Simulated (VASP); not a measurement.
Set up this calculation in VASP 6.6.1, as the native input.

```
Task                   : single point
Functional             : PBE
Potentials or basis    : VASP PAW PBE potentials, release 64 (Si, W_sv)
Cutoff                 : 500 eV
k mesh                 : 10 × 10 × 10
Occupations            : gaussian, width 0.05 eV
Spin                   : no spin polarisation
Dipole correction      : no
Further INCAR settings : ALGO = Normal; EDIFF = 1e-06; NBANDS = 18
```

The structure of Si2W lies in POSCAR:

```
Si2W
1.0
   -1.6097471996      1.6097471996      3.9216820591
    1.6097471996     -1.6097471996      3.9216820591
    1.6097471996      1.6097471996     -3.9216820591
Si W
2 1
Direct
    0.3346434119      0.3346434119      0.0000000000
    0.6653565881      0.6653565881      0.0000000000
    0.0000000000      0.0000000000      0.0000000000
```

The input as run:

INCAR

```
PREC = Accurate
ENCUT = 500
EDIFF = 1E-6
ISMEAR = 0
SIGMA = 0.05
LREAL = False
LASPH = True
NELM = 120
ALGO = Normal
ISIF = 2
LWAVE = False
LCHARG = False
GGA = PE
NBANDS = 18
GGA_COMPAT = False
```

KPOINTS

```
regular mesh
0
Gamma
  10 10 10
```

Potentials or basis: VASP PAW PBE potentials, release 64 (Si, W_sv).

Launch:

```sh
$ cat potpaw_PBE.64/Si/POTCAR potpaw_PBE.64/W_sv/POTCAR > POTCAR
$ mpirun -np 1 vasp_std > vasp.out
```

Results of the run:

| Quantity | Value |
| --- | --- |
| Pressure | 2.1 GPa |
| Largest force | 0.004 eV/Å |
| Band gap on the k mesh | zero (bands 11 and 12 overlap by 1.30 eV) |

Caveat: spin-orbit coupling is left out, which moves the levels of the heavy elements.

Wall time 47 s on 1 thread of Intel Xeon 8481C (shared host), peak memory 0.24 GiB.
